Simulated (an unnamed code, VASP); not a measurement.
**One calculation of SiS2, two programs**

```
Si S
1.0
    -5.90560    5.14463    3.07542
     5.90560   -5.14463    3.07542
     5.90560    5.14463   -3.07542
Si S
4 8
Direct
  0.85006 0.59237 0.44174
  0.15063 0.40832 0.55826
  0.85006 0.90832 0.75769
  0.15063 0.09237 0.24231
  0.92671 0.76980 0.27319
  0.05922 0.05922 0.00000
  0.49660 0.26980 0.34309
  0.49660 0.65352 0.72681
  0.12178 0.27220 0.34959
  0.92261 0.77220 0.65041
  0.05922 0.55922 0.50000
  0.92671 0.15352 0.65691
```

Alike in both runs: task single point; functional PBE; k mesh 4 × 4 × 4; occupations gaussian, width 0.1 eV; no spin polarisation.

|  | VASP | unnamed code |
| --- | --- | --- |
| version | VASP 6.6.1 | unnamed code |
| potentials or method | VASP PAW PBE potentials, release 64 (Si, S) | scalar-relativistic, plane waves, PAW |
| plane-wave cutoff (eV) | 500 | 420 |
| valence electrons in the cell | 64 | 64 |

```csv
,VASP,unnamed code,unnamed code less VASP
gap on the k mesh at the Fermi level (eV),2.14,2.10,-0.039
least direct gap on the mesh (eV),2.27,2.23,-0.037
pressure (GPa),19.6,20.0,+0.38
"traceless stress, the component that is largest in VASP (GPa)",0.72,0.73,+0.016
rms of the force components (eV/Å),1.784,1.796,+0.0128
```

Atom by atom the forces differ by 0.013 eV/Å (rms over components).

How long it took:

- unnamed code: 10 s of wall time on 2 threads of an Arm Neoverse V2, started by `dft run input.yaml --threads 2 --pin off --max-ram 5120MiB --backend cpu --events-out ev --progress --plain --runs-dir out`.

Each run was timed once on a host shared with other jobs, which can slow it. A time includes anything else that the run computed. The unnamed code was a development build. These times show the scale of the cost.
